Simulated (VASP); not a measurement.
# Lu (P6/mmm) in VASP: single point with PBEsol

Aim: the single point of Lu with PBEsol.

Everything below comes from runs of VASP 6.6.1. Logs are shortened: lines on timing, memory, paths and dates and some standing lists are left out, and cuts for length are marked.

## (1) The cell of the first run

It takes space group P6/mmm (No. 191, hexagonal). The conventional cell has a = 4.160 Å, b = 4.160 Å, c = 6.615 Å, α = 90.00°, β = 90.00°, γ = 120.00°. Within 5.5 Å of Lu (site symmetry 6/mmm) lie 6 Lu at 4.16 Å.

This isn't the form of Lu at room conditions, which is hcp.

## (2) Single point, PBEsol

Input file INCAR:

```
SYSTEM = Lu
ALGO     = Normal         ! electronic algorithm
EDIFF    = 1E-6           ! SCF threshold, eV
ENCUT    = 600            ! plane-wave cutoff, eV
GGA      = PS             ! functional
GGA_COMPAT= .False.      
ISIF     = 2              ! what is computed and relaxed
ISMEAR   = 1              ! smearing method
LASPH    = .True.         ! aspherical terms in the spheres
LCHARG   = .True.         ! write CHGCAR
LELF     = .True.         ! ELF
LREAL    = .False.        ! projectors in reciprocal space
LVHAR    = .True.       
LWAVE    = .False.        ! write WAVECAR
NBANDS   = 18             ! bands
NELM     = 120            ! most SCF steps
PREC     = Accurate       ! precision mode
SIGMA    = 0.15           ! smearing width, eV
```

Input file KPOINTS:

```
k-points
0
Gamma
  7 7 4
  0 0 0
```

Input file POSCAR:

```
Lu
1.0
    4.1600000000      0.0000000000      0.0000000000
   -2.0800000000      3.6026660000      0.0000000000
    0.0000000000      0.0000000000      6.6150000000
Lu
1
Direct
    0.0000000000      0.0000000000      0.0000000000
```

Potentials or basis: VASP PAW PBE potentials, release 64 (Lu).

On the command line:

```bash
> cat potpaw_PBE.64/Lu/POTCAR > POTCAR
> mpirun -np 1 vasp_std > vasp.out
```

OUTCAR:

```text
SYSTEM = Lu
   EDIFF = 1E-6
   ENCUT = 600
   GGA = PS
   ISIF = 2
   ISMEAR = 1
   LASPH = .True.
   LREAL = .False.
   NELM = 120
   PREC = Accurate

 ion  position               nearest neighbor table
   1  0.000  0.000  0.000-

  LATTYP: Found a hexagonal cell.
 ALAT       =     4.1600000000
 C/A-ratio  =     1.5901442308

  Lattice vectors:

 A1 = (   4.1600000000,   0.0000000000,   0.0000000000)
 A2 = (  -2.0800000000,   3.6026660000,   0.0000000000)
 A3 = (   0.0000000000,   0.0000000000,   6.6150000000)

Analysis of symmetry for initial positions (statically):
=====================================================================
 Subroutine PRICEL returns:
 Original cell was already a primitive cell.

 Routine SETGRP: Setting up the symmetry group for a
 hexagonal supercell.

 Subroutine GETGRP returns: Found 24 space group operations
 (whereof 24 operations were pure point group operations)
 out of a pool of 24 trial point group operations.

The static configuration has the point symmetry D_6h.

Analysis of symmetry for dynamics (positions and initial velocities):
=====================================================================
 Subroutine PRICEL returns:
 Original cell was already a primitive cell.

 Routine SETGRP: Setting up the symmetry group for a
 hexagonal supercell.

 Subroutine GETGRP returns: Found 24 space group operations
 (whereof 24 operations were pure point group operations)
 out of a pool of 24 trial point group operations.

The dynamic configuration has the point symmetry D_6h.

 Subroutine INISYM returns: Found 24 space group operations
 (whereof 24 operations are pure point group operations),
 and found     1 'primitive' translations

----------------------------------------------------------------------------------------

                                     Primitive cell

  volume of cell :      99.1396

  direct lattice vectors                    reciprocal lattice vectors
     4.160000000  0.000000000  0.000000000     0.240384615  0.138786110  0.000000000
    -2.080000000  3.602666000  0.000000000     0.000000000  0.277572220  0.000000000
     0.000000000  0.000000000  6.615000000     0.000000000  0.000000000  0.151171580

  length of vectors
     4.160000000  4.160000277  6.615000000     0.277572239  0.277572220  0.151171580

  position of ions in fractional coordinates (direct lattice)
     0.000000000  0.000000000  0.000000000

  ion indices of the primitive-cell ions
   primitive index   ion index
                 1           1

----------------------------------------------------------------------------------------

 KPOINTS: k-points

Automatic generation of k-mesh.
 Grid dimensions read from file:
 generate k-points for:    7    7    4

 Generating k-lattice:

  Cartesian coordinates                     Fractional coordinates (reciprocal lattice)
     0.034340659  0.019826587  0.000000000     0.142857143  0.000000000  0.000000000
     0.000000000  0.039653174  0.000000000     0.000000000  0.142857143  0.000000000
     0.000000000  0.000000000  0.037792895     0.000000000  0.000000000  0.250000000

  Length of vectors
     0.039653177  0.039653174  0.037792895

  Shift w.r.t. Gamma in fractional coordinates (k-lattice)
     0.000000000  0.000000000  0.000000000

 Subroutine IBZKPT returns following result:
 ===========================================

 Found     24 irreducible k-points:

 Following reciprocal coordinates:
            Coordinates               Weight
  0.000000  0.000000  0.000000      1.000000
  0.142857  0.000000  0.000000      6.000000
  0.285714  0.000000  0.000000      6.000000
  0.428571 -0.000000  0.000000      6.000000
  0.142857  0.142857  0.000000      6.000000
  0.285714  0.142857  0.000000     12.000000
[... 16 lines left out ...]
  0.428571  0.142857  0.500000      6.000000
  0.285714  0.285714  0.500000      6.000000
   k-points           NKPTS =     24   k-points in BZ     NKDIM =     24   number of bands    NBANDS=     18
   number of dos      NEDOS =    301   number of ions     NIONS =      1
   total plane-waves  NPLWV =  69984
   dimension x,y,z NGX =    36 NGY =   36 NGZ =   54
   dimension x,y,z NGXF=    72 NGYF=   72 NGZF=  108
   ions per type =               1
   NGX,Y,Z   is equivalent  to a cutoff of  14.39, 14.39, 13.57 a.u.
   NGXF,Y,Z  is equivalent  to a cutoff of  28.77, 28.77, 27.14 a.u.
 SYSTEM =  Lu
   PREC   = accura    normal or accurate (medium, high low for compatibility)
   ISTART =      0    job   : 0-new  1-cont  2-samecut
   ICHARG =      2    charge: 1-file 2-atom 10-const
   ISPIN  =      1    spin polarized calculation?
   LNONCOLLINEAR =      F non collinear calculations
   LSORBIT =      F    spin-orbit coupling
   LASPH  =      T    aspherical Exc in radial PAW
   ENCUT  =  600.0 eV  44.10 Ry    6.64 a.u.   8.31  8.31 13.21*2*pi/ulx,y,z
   NELM   =    120;   NELMIN=  2; NELMDL= -5     # of ELM steps
   EDIFF  = 0.1E-05   stopping-criterion for ELM
   LREAL  =      F    real-space projection
   EDIFFG = 0.1E-04   stopping-criterion for IOM
   NSW    =      0    number of steps for IOM
   IBRION =     -1    ionic relax: 0-MD 1-quasi-New 2-CG
   NFREE  =      0    steps in history (QN), initial steepest desc. (CG)
   ISIF   =      2    stress and relaxation
   ISYM   =      2    0-nonsym 1-usesym 2-fastsym
   POTIM  = 0.5000    time-step for ionic-motion
   TEBEG  =    0.0;   TEEND  =   0.0 temperature during run
   PSTRESS=    0.0 pullay stress
   NELECT =      25.0000    total number of electrons
   NUPDOWN=      -1.0000    fix difference up-down
   EMIN   =  10.00;   EMAX   =-10.00  energy-range for DOS
   EFERMI =   0.00;   METHOD = LEGACY
   ISMEAR =     1;   SIGMA  =   0.15  broadening in eV -4-tet -1-fermi 0-gaus
   EFERMI_NEDOS =   21; number of points for ismear=-14 and -15
   IALGO  =     38    algorithm
   IMIX   =      4    mixing-type and parameters
     AMIX     =   0.40;   BMIX     =  1.00
     AMIX_MAG =   1.60;   BMIX_MAG =  1.00
  volume/ion in A,a.u.               =      99.14       669.03
  Fermi-wavevector in a.u.,A,eV,Ry     =   1.034282  1.954510 14.554696  1.069740
  Thomas-Fermi vector in A             =   2.168570
   LORBIT       =      0    0 simple, 1 ext, 2 COOP (PROOUT), +10 PAW based schemes
   GGA     = PS    functional components
   LHFCALC =     F    Hartree Fock is set to
   AEXX    =    0.0000 exact exchange contribution
   IVDW    =     0    specifies the selected vdW correction
   LEPSILON=     F    determine dielectric tensor
   LRPA    =     F    only Hartree local field effects (RPA)
 non-spin polarized calculation
 Methfessel and Paxton  Order N= 1 SIGMA  =   0.15
  energy-cutoff  :      600.00
  volume of cell :       99.14
 maximum number of plane-waves:      3345
 NGX is ok and might be reduce to    36

 number of electron      25.0000007 magnetization

 Free energy of the ion-electron system (eV)
  ---------------------------------------------------
  ext. energy  EPLUGINS =         0.00000000
  ---------------------------------------------------
  free energy    TOTEN  =        -2.23191773 eV

  energy without entropy =       -2.21817020  energy(sigma->0) =       -2.22733522

 E-fermi :  -1.1167     XC(G=0):  -5.8819

 val. band max:       -1.1172042706   @ k =   0.4286  -0.0000   0.2500
 cond. band min:      -1.1089342429   @ k =   0.4286  -0.0000   0.0000
 fundamental gap:      0.0082700278
 Fermi energy:        -1.1167179880

 k-point     1 :       0.0000    0.0000    0.0000
  band No.  band energies     occupation
      1     -59.8289      2.00000
      2     -30.5867      2.00000
      3     -30.2433      2.00000
      4     -30.2433      2.00000
      5      -8.4022      2.00000
      6      -8.3790      2.00000
[... 10 lines left out ...]
     17       0.8400     -0.00000
     18       0.8400     -0.00000

 k-point     2 :       0.1429    0.0000    0.0000
  band No.  band energies     occupation
      1     -59.8287      2.00000
      2     -30.5858      2.00000
      3     -30.2512      2.00000
      4     -30.2453      2.00000
      5      -8.4012      2.00000
      6      -8.3806      2.00000
[... 10 lines left out ...]
     17       0.7721     -0.00000
     18       1.2113     -0.00000

 k-point     3 :       0.2857    0.0000    0.0000
  band No.  band energies     occupation
      1     -59.8283      2.00000
      2     -30.5840      2.00000
      3     -30.2689      2.00000
      4     -30.2499      2.00000
      5      -8.3990      2.00000
      6      -8.3839      2.00000
[... 10 lines left out ...]
     17       0.8117     -0.00000
     18       1.8839      0.00000

 k-point     4 :       0.4286   -0.0000    0.0000
  band No.  band energies     occupation
      1     -59.8280      2.00000
      2     -30.5825      2.00000
      3     -30.2830      2.00000
      4     -30.2535      2.00000
      5      -8.3972      2.00000
      6      -8.3863      2.00000
[... 10 lines left out ...]
     17       1.5711     -0.00000
     18       1.9269      0.00000

 k-point     5 :       0.1429    0.1429    0.0000
  band No.  band energies     occupation
      1     -59.8284      2.00000
      2     -30.5845      2.00000
      3     -30.2629      2.00000
      4     -30.2497      2.00000
      5      -8.3996      2.00000
      6      -8.3828      2.00000
[... 10 lines left out ...]
     17       0.6307     -0.00000
     18       1.7595     -0.00000

 k-point     6 :       0.2857    0.1429    0.0000
  band No.  band energies     occupation
      1     -59.8280      2.00000
      2     -30.5828      2.00000
      3     -30.2765      2.00000
      4     -30.2560      2.00000
      5      -8.3975      2.00000
      6      -8.3852      2.00000
[... 307 lines left out ...]
 k-point    21 :       0.1429    0.1429    0.5000
  band No.  band energies     occupation
      1     -59.8284      2.00000
      2     -30.5845      2.00000
      3     -30.2629      2.00000
      4     -30.2497      2.00000
      5      -8.3996      2.00000
      6      -8.3828      2.00000
[... 10 lines left out ...]
     17       0.6381     -0.00000
     18       0.8736     -0.00000

 k-point    22 :       0.2857    0.1429    0.5000
  band No.  band energies     occupation
      1     -59.8280      2.00000
      2     -30.5828      2.00000
      3     -30.2765      2.00000
      4     -30.2560      2.00000
      5      -8.3976      2.00000
      6      -8.3851      2.00000
[... 10 lines left out ...]
     17       1.2421     -0.00000
     18       1.4379     -0.00000

 k-point    23 :       0.4286    0.1429    0.5000
  band No.  band energies     occupation
      1     -59.8279      2.00000
      2     -30.5820      2.00000
      3     -30.2825      2.00000
      4     -30.2589      2.00000
      5      -8.3967      2.00000
      6      -8.3861      2.00000
[... 10 lines left out ...]
     17       1.4518     -0.00000
     18       1.5788     -0.00000

 k-point    24 :       0.2857    0.2857    0.5000
  band No.  band energies     occupation
      1     -59.8278      2.00000
      2     -30.5819      2.00000
      3     -30.2771      2.00000
      4     -30.2666      2.00000
      5      -8.3964      2.00000
      6      -8.3851      2.00000
[... 10 lines left out ...]
     17       1.1537     -0.00000
     18       1.8634     -0.00000

------------------------ aborting loop because EDIFF is reached ----------------------------------------

  FORCE on cell =-STRESS in cart. coord.  units (eV):
  Direction    XX          YY          ZZ          XY          YZ          ZX
  --------------------------------------------------------------------------------------
  -------------------------------------------------------------------------------------
  Total       -3.2262561     -3.2262567     -0.7380275      0.0000000     -0.0000000      0.0000000
  in kB      -52.1389458    -52.1389551    -11.9271291      0.0000000     -0.0000000      0.0000000
  external PRESSURE =     -38.7350100 kB  Pullay stress =       0.0000000 kB

 VOLUME and BASIS-vectors are now :
 -----------------------------------------------------------------------------
  energy-cutoff  :      600.00
  volume of cell :       99.14
      direct lattice vectors                 reciprocal lattice vectors
     4.160000000  0.000000000  0.000000000     0.240384615  0.138786110  0.000000000
    -2.080000000  3.602666000  0.000000000     0.000000000  0.277572220  0.000000000
     0.000000000  0.000000000  6.615000000     0.000000000  0.000000000  0.151171580

 POSITION                                       TOTAL-FORCE (eV/Angst)
 -----------------------------------------------------------------------------------
      0.00000      0.00000      0.00000         0.000000      0.000000      0.000000
 -----------------------------------------------------------------------------------
    total drift:                               -0.000000     -0.000000     -0.000000

  FREE ENERGIE OF THE ION-ELECTRON SYSTEM (eV)
  ---------------------------------------------------
  free  energy   TOTEN  =        -2.2319177349 eV

  energy  without entropy=       -2.2181701953  energy(sigma->0) =       -2.22733522
```

Run time: 46 s. Hardware: 1 thread of AMD EPYC 7R43 (Zen 3), shared host; peak memory 0.23 GiB.

Results:

```yaml
Free_energy: -2.2319 eV
Pressure: -3.9 GPa
Band_gap_on_the_k_mesh: zero (an odd number of electrons rules out a gap without spin polarisation)
```

Stress tensor (GPa, compression positive):
```
-5.21  0.00  0.00
 0.00 -5.21  0.00
 0.00  0.00 -1.19
```

Caveat: the cell stands under tension; the PAW data sets were made with another functional, which shifts forces and pressure a little; spin-orbit coupling is left out, which moves the levels of the heavy elements.
